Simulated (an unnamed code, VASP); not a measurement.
One calculation of Ir, two programs

```xyz
1
Lattice="0.0000 1.9079 1.9079 1.9079 0.0000 1.9079 1.9079 1.9079 0.0000" Properties=species:S:1:pos:R:3 pbc="T T T"
Ir    0.0000    0.0000    0.0000
```

Alike in both runs: functional LDA; k mesh 8 × 8 × 8; occupations gaussian, width 0.1 eV; no spin polarisation.

The unnamed code relaxed the structure, and its values are those at the end. VASP's run is a single point on that final structure, the one shown.

|  | VASP | unnamed code |
| --- | --- | --- |
| version | VASP 6.6.1 | unnamed code |
| potentials or method | VASP PAW LDA potentials, release 64 (Ir) | scalar-relativistic, plane waves, PAW |
| plane-wave cutoff (eV) | 500 | 420 |
| valence electrons in the cell | 9 | 17 |

The unnamed code gave:

```
gap on the k mesh at the Fermi level (eV) : none
pressure (GPa)                            : 0.0
```

What did VASP give for the same quantities?

gap on the k mesh at the Fermi level (eV): none; pressure (GPa): 2.5.

The unnamed code warns that its potentials were made for another functional, while VASP's fit it. LDA's correlation is that of Perdew and Zunger in VASP and of Perdew and Wang (1992) in the unnamed code. A gap of «none» marks a metal or a gap that the smearing closes. VASP's potentials hold 9 valence electrons a cell and the unnamed code's 17, so a difference there can come from the potentials and not from the codes.

Neither program's run includes spin-orbit coupling.

Cost of the runs:

- unnamed code: 1.8 s of wall time on 2 threads of an Intel Xeon at 2.3 GHz, started by `dft run input.yaml --threads 2 --pin off --max-ram 6144MiB --backend cpu --events-out ev --progress --plain --runs-dir out`.

Each run was timed once on a shared host, so it is rough. The unnamed code's time covers its whole relaxation, of 5 steps. The unnamed code was a development build.
